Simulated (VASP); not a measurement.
# Fe (Fd-3m) in VASP: further runs, part 2 of 2

VASP 6.6.1. Earlier steps stand in the parts before.

## Step 3: Relaxation of cell and atoms, LDA, collinear spin, antiferromagnetic start

This run uses another cell than the first one, of 15.90 Å³/atom.

File INCAR:

```
SYSTEM = Fe
PREC = Accurate ; ENCUT = 600
EDIFF = 1E-6 ; ISMEAR = -1
SIGMA = 0.05 ; LREAL = .False.
LASPH = .True. ; NELM = 150
ALGO = Normal ; ISIF = 3
LWAVE = .False. ; LCHARG = .False.
ISPIN = 2 ; MAGMOM = 2.5 -2.5
LORBIT = 11 ; LMAXMIX = 4
IBRION = 2 ; NSW = 80
EDIFFG = -0.01
```

File KPOINTS:

```
Automatic mesh
0
Gamma
  11 11 11
  0 0 0
```

File POSCAR:

```
Fe
1.0
    0.0000000000      2.5145090540      2.5145090540
    2.5145090540      0.0000000000      2.5145090540
    2.5145090540      2.5145090540      0.0000000000
Fe
2
Direct
    0.1250000000      0.1250000000      0.1250000000
    0.8750000000      0.8750000000      0.8750000000
```

Potentials or basis: VASP PAW LDA potentials, release 64 (Fe).

Launch:

```console
$ cat potpaw_LDA.64/Fe/POTCAR > POTCAR
$ mpirun -np 1 vasp_std > vasp.out
```

OUTCAR:

```text
SYSTEM = Fe
   PREC = Accurate
   ENCUT = 600
   EDIFF = 1E-6
   ISMEAR = -1
   LREAL = .False.
   LASPH = .True.
   NELM = 150
   ISIF = 3
   ISPIN = 2
   LORBIT = 11
   IBRION = 2
   NSW = 80
   EDIFFG = -0.01

 ion  position               nearest neighbor table
   1  0.125  0.125  0.125-   2 2.18   2 2.18   2 2.18   2 2.18
   2  0.875  0.875  0.875-   1 2.18   1 2.18   1 2.18   1 2.18

  LATTYP: Found a face centered cubic cell.
 ALAT       =     5.0290181080

  Lattice vectors:

 A1 = (   0.0000000000,   2.5145090540,   2.5145090540)
 A2 = (   2.5145090540,   0.0000000000,   2.5145090540)
 A3 = (   2.5145090540,   2.5145090540,   0.0000000000)

Analysis of symmetry for initial positions (statically):
=====================================================================
 Subroutine PRICEL returns:
 Original cell was already a primitive cell.

 Routine SETGRP: Setting up the symmetry group for a
 face centered cubic supercell.

 Subroutine GETGRP returns: Found 48 space group operations
 (whereof 12 operations were pure point group operations)
 out of a pool of 48 trial point group operations.

The static configuration has the point symmetry D_3d.
 The point group associated with its full space group is O_h .

Analysis of symmetry for dynamics (positions and initial velocities):
=====================================================================
 Subroutine PRICEL returns:
 Original cell was already a primitive cell.

 Routine SETGRP: Setting up the symmetry group for a
 face centered cubic supercell.

[... 183 lines left out ...]
      1      -3.5730      1.00000
      2       0.1928      1.00000
      3       0.1928      1.00000
      4       0.4112      1.00000
      5       0.4112      1.00000
      6       0.4112      1.00000
      7       2.2392      0.99928
      8       2.2392      0.99928
      9       2.2392      0.99928
     10       3.6734      0.00000
     11       3.6734      0.00000
     12      15.9489      0.00000
[... 934 lines left out ...]
 number of electron      15.9999991 magnetization      -0.0000000

 number of electron      15.9999991 magnetization       0.0000000

 Free energy of the ion-electron system (eV)
  ---------------------------------------------------
  ext. energy  EPLUGINS =         0.00000000
  ---------------------------------------------------
  free energy    TOTEN  =       -16.29275247 eV

  energy without entropy =      -16.27304984  energy(sigma->0) =      -16.28290115

 E-fermi :   4.1532     XC(G=0): -12.2507

 val. band max:        4.1526879718   @ k =   0.2727   0.1818   0.0000
 cond. band min:       4.1608735071   @ k =   0.4545   0.0909   0.0000
 fundamental gap:      0.0081855352
 Fermi energy:         4.1532214858

 spin component 1

 k-point     1 :       0.0000    0.0000    0.0000
  band No.  band energies     occupation
      1      -2.8727      1.00000
      2       1.0476      1.00000
      3       1.0476      1.00000
      4       1.4712      1.00000
      5       1.4712      1.00000
      6       1.4712      1.00000
      7       3.7028      0.99988
      8       3.7028      0.99988
      9       3.7028      0.99988
     10       5.5649      0.00000
     11       5.5649      0.00000
     12      19.3518      0.00000
[... 738 lines left out ...]
  FREE ENERGIE OF THE ION-ELECTRON SYSTEM (eV)
  ---------------------------------------------------
  free  energy   TOTEN  =       -16.2927524686 eV

  energy  without entropy=      -16.2730498369  energy(sigma->0) =      -16.28290115

 reached required accuracy - stopping structural energy minimisation

 total charge

# of ion       s       p       d       tot
------------------------------------------
    1        0.619   0.487   6.560   7.667
    2        0.619   0.487   6.560   7.667
--------------------------------------------------
tot          1.238   0.975  13.121  15.333

 magnetization (x)

# of ion       s       p       d       tot
------------------------------------------
    1        0.000  -0.000   0.000   0.000
    2       -0.000   0.000  -0.000  -0.000
--------------------------------------------------
tot          0.000   0.000   0.000   0.000
```

OSZICAR:

```text
N       E                     dE             d eps       ncg     rms          rms(c)
DAV:   1     0.923635720549E+02    0.92364E+02   -0.78165E+03  2688   0.179E+03
DAV:   2    -0.121849065596E+02   -0.10455E+03   -0.96144E+02  2692   0.299E+02
DAV:   3    -0.172569576109E+02   -0.50721E+01   -0.45038E+01  3668   0.812E+01
[... 57 lines left out ...]
       N       E                     dE             d eps       ncg     rms          rms(c)
DAV:   1    -0.162944005427E+02   -0.17996E-02   -0.35246E-02  2720   0.402E+00    0.327E-01
DAV:   2    -0.162930424552E+02    0.13581E-02   -0.12662E-02  2920   0.231E+00    0.999E-02
DAV:   3    -0.162927810154E+02    0.26144E-03   -0.12519E-03  2896   0.756E-01    0.340E-02
DAV:   4    -0.162927527498E+02    0.28266E-04   -0.32808E-05  2860   0.790E-02    0.584E-03
DAV:   5    -0.162927524686E+02    0.28118E-06   -0.37183E-06  2784   0.353E-02
   7 F= -.16292752E+02 E0= -.16282901E+02  d E =-.111824E-03  mag=    -0.0000
```

Run time: 92 s. Hardware: 1 thread of Intel Xeon 6975P-C (Granite Rapids), shared host; peak memory 0.18 GiB.

Results:

```
Free energy                                           : -16.2928 eV
Relaxed volume                                        : 13.27 Å³/atom
Relaxed cell                                          : a = 3.348 Å, b = 3.348 Å, c = 3.348 Å, α = 60.00°, β = 60.00°, γ = 60.00°
Space group after relaxing (to 0.1 Å)                 : Fd-3m (No. 227)
Energy gained by relaxing                             : 218.7 meV/atom
Ionic steps                                           : 7
Pressure after relaxing                               : 0.0 GPa
Band gap on the k mesh                                : zero (filled and empty bands overlap)
Net moment                                            : 0.00 μB per cell
Valence electrons inside the program's atomic spheres : Fe 7.67
```

Step by step:
```
step  energy change (eV)  largest force (eV/Å)  pressure (GPa)  volume (Å³)
   1              0.0000                0.0000          -22.69        31.80
   2              0.0307                0.0000           42.93        22.52
   3             -0.4369                0.0000           -0.97        26.68
   4             -0.4373                0.0000           -0.15        26.57
   5             -0.4372                0.0000            0.54        26.47
   6             -0.4372                0.0000           -0.59        26.63
   7             -0.4373                0.0000            0.03        26.54
```

Final structure:
```
CELL_PARAMETERS angstrom
0.00000 2.36754 2.36754
2.36754 0.00000 2.36754
2.36754 2.36754 0.00000
ATOMIC_POSITIONS crystal
Fe 0.12500 0.12500 0.12500
Fe 0.87500 0.87500 0.87500
```

Levels at points of the mesh, in eV from the Fermi level:
Spin up:
| k point | band 6 | band 7 | band 8 | band 9 | band 10 | band 11 |
| --- | --- | --- | --- | --- | --- | --- |
| (0.00, 0.00, 0.00) | -2.68 | -0.45 | -0.45 | -0.45 | 1.41 | 1.41 |
Spin down:
| k point | band 5 | band 6 | band 7 | band 8 | band 9 | band 10 | band 11 | band 12 |
| --- | --- | --- | --- | --- | --- | --- | --- | --- |
| (0.00, 0.00, 0.00) | -2.68 | -2.68 | -0.45 | -0.45 | -0.45 | 1.41 | 1.41 | 15.20 |

Caveat: the volume moved by over 15 % at a fixed basis, so the end points are rough.

## Step 4: Single point, LDA, collinear spin, ferromagnetic start

This run uses another cell than the first one, of 13.43 Å³/atom.

File INCAR:

```
SYSTEM = Fe
ALGO = Normal ; EDIFF = 1E-6
ENCUT = 520 ; GGA = CA
ISIF = 2 ; ISMEAR = -1
ISPIN = 2 ; LASPH = .True.
LCHARG = .False. ; LMAXMIX = 4
LORBIT = 11 ; LREAL = .False.
LWAVE = .False. ; MAGMOM = 2.5 2.5
NBANDS = 19 ; NELM = 150
PREC = Accurate ; SIGMA = 0.05
```

File KPOINTS:

```
k-points
0
Gamma
  11 11 11
  0 0 0
```

File POSCAR:

```
Fe
1.0
    0.0000000000      2.3772073728      2.3772073728
    2.3772073728      0.0000000000      2.3772073728
    2.3772073728      2.3772073728      0.0000000000
Fe
2
Direct
    0.1250000000      0.1250000000      0.1250000000
    0.8750000000      0.8750000000      0.8750000000
```

Launch:

```console
$ cat potpaw_LDA.64/Fe/POTCAR > POTCAR
$ mpirun -np 1 vasp_std > vasp.out
```

Run time: 88 s. Hardware: 1 thread of Intel Xeon 8259CL, shared host; peak memory 0.17 GiB.

The run converged. Its results:

```
Free energy                                           : -16.2888 eV
Pressure                                              : -2.2 GPa
Band gap on the k mesh                                : zero (filled and empty bands overlap)
Net moment                                            : 0.00 μB per cell
Valence electrons inside the program's atomic spheres : Fe 7.64
```

Levels at points of the mesh, in eV from the Fermi level:
Spin up:
| k point | band 6 | band 7 | band 8 | band 9 | band 10 | band 11 |
| --- | --- | --- | --- | --- | --- | --- |
| (0.00, 0.00, 0.00) | -2.65 | -0.44 | -0.44 | -0.44 | 1.39 | 1.39 |
Spin down:
```
           k point  band 6  band 7  band 8  band 9  band 10  band 11
(0.00, 0.00, 0.00)   -2.65   -0.44   -0.44   -0.44     1.39     1.39
```

## Step 5: Relaxation of cell and atoms, LDA, collinear spin, ferromagnetic start

This run uses another cell than the first one, of 15.90 Å³/atom.

File INCAR:

```
ALGO = Normal
EDIFF = 1E-7
EDIFFG = -0.01
ENCUT = 600
IBRION = 2
ISIF = 3
ISMEAR = -1
ISPIN = 2
LASPH = True
LCHARG = False
LMAXMIX = 4
LORBIT = 11
LREAL = False
LWAVE = False
MAGMOM = 2.5 2.5
NELM = 150
NSW = 80
PREC = Accurate
SIGMA = 0.05
```

File KPOINTS:

```
k-points
0
Gamma
  11 11 11
```

File POSCAR:

```
Fe
1.0
    0.0000000000      2.5145090540      2.5145090540
    2.5145090540      0.0000000000      2.5145090540
    2.5145090540      2.5145090540      0.0000000000
Fe
2
Direct
    0.1250000000      0.1250000000      0.1250000000
    0.8750000000      0.8750000000      0.8750000000
```

Launch:

```console
$ cat potpaw_LDA.64/Fe/POTCAR > POTCAR
$ mpirun -np 1 vasp_std > vasp.out
```

Run time: 4.3 min. Hardware: 1 thread of Intel Xeon 8259CL, shared host; peak memory 0.19 GiB.

Results (log left out):

- Free energy: -16.2928 eV
- Relaxed volume: 13.27 Å³/atom
- Relaxed cell: a = 3.348 Å, b = 3.348 Å, c = 3.348 Å, α = 60.00°, β = 60.00°, γ = 60.00°
- Space group after relaxing (to 0.1 Å): Fd-3m (No. 227)
- Energy gained by relaxing: 218.7 meV/atom
- Ionic steps: 7
- Pressure after relaxing: 0.0 GPa
- Band gap on the k mesh: zero (filled and empty bands overlap)
- Net moment: 0.00 μB per cell
- Valence electrons inside the program's atomic spheres: Fe 7.67

Step by step:
```tsv
step	energy change (eV)	largest force (eV/Å)	pressure (GPa)	volume (Å³)
1	0.0000	0.0000	-22.69	31.80
2	0.0309	0.0000	42.93	22.52
3	-0.4369	0.0000	-0.97	26.68
4	-0.4373	0.0000	-0.19	26.57
5	-0.4372	0.0000	0.50	26.47
6	-0.4372	0.0000	-0.51	26.62
7	-0.4373	0.0000	0.00	26.54
```

Final structure:
```
Fe
1.0
     0.00000    2.36755    2.36755
     2.36755    0.00000    2.36755
     2.36755    2.36755    0.00000
Fe
2
Cartesian
  0.5919 0.5919 0.5919
  4.1432 4.1432 4.1432
```

Levels at points of the mesh, in eV from the Fermi level:
Spin up:
```csv
k point,band 4,band 5,band 6,band 7,band 8,band 9,band 10,band 11,band 12,band 13
"(0.00, 0.00, 0.00)",-2.68,-2.68,-2.68,-0.45,-0.45,-0.45,1.41,1.41,15.20,15.20
```
Spin down:
| k point | band 6 | band 7 | band 8 | band 9 | band 10 | band 11 |
| --- | --- | --- | --- | --- | --- | --- |
| (0.00, 0.00, 0.00) | -2.68 | -0.45 | -0.45 | -0.45 | 1.41 | 1.41 |

Caveat: the volume moved by over 15 % at a fixed basis, so the end points are rough.

## Step 6: Single point, LDA (12.91 Å³/atom)

This run uses another cell than the first one, of 12.91 Å³/atom.

File INCAR:

```
SYSTEM = Fe
  PREC = Accurate
  ENCUT = 600
  EDIFF = 1E-6
  ISMEAR = -1
  SIGMA = 0.1
  LREAL = .False.
  LASPH = .True.
  NELM = 120
  ALGO = Normal
  ISIF = 2
  LWAVE = .False.
  LCHARG = .False.
  GGA = CA
  NBANDS = 23
  GGA_COMPAT = .False.
```

File KPOINTS:

```
Automatic mesh
0
Gamma
  13 13 13
  0 0 0
```

File POSCAR:

```
Fe
1.0
    0.0000000000      2.3459480511      2.3459480511
    2.3459480511      0.0000000000      2.3459480511
    2.3459480511      2.3459480511      0.0000000000
Fe
2
Direct
    0.1250000000      0.1250000000      0.1250000000
    0.8750000000      0.8750000000      0.8750000000
```

Potentials or basis: VASP PAW LDA potentials, release 64 (Fe_sv).

Launch:

```console
$ cat potpaw_LDA.64/Fe_sv/POTCAR > POTCAR
$ mpirun -np 1 vasp_std > vasp.out
```

Wall time 45 s (1 thread of AMD EPYC 7R13 (Zen 3), shared host); peak memory 0.14 GiB.

It converged, with:

| Property | Result |
| --- | --- |
| Free energy | -16.3594 eV |
| Pressure | 5.8 GPa |
| Band gap on the k mesh | zero (bands 16 and 17 overlap by 0.92 eV) |

Levels at points of the mesh, in eV from the Fermi level:
```tsv
k point	band 13	band 14	band 15	band 16	band 17	band 18	band 19	band 20
(0.00, 0.00, 0.00)	-2.77	-2.77	-0.47	-0.47	-0.47	1.48	1.48	15.42
```

Caveat: the cell stands under pressure; the run has no spin polarisation.
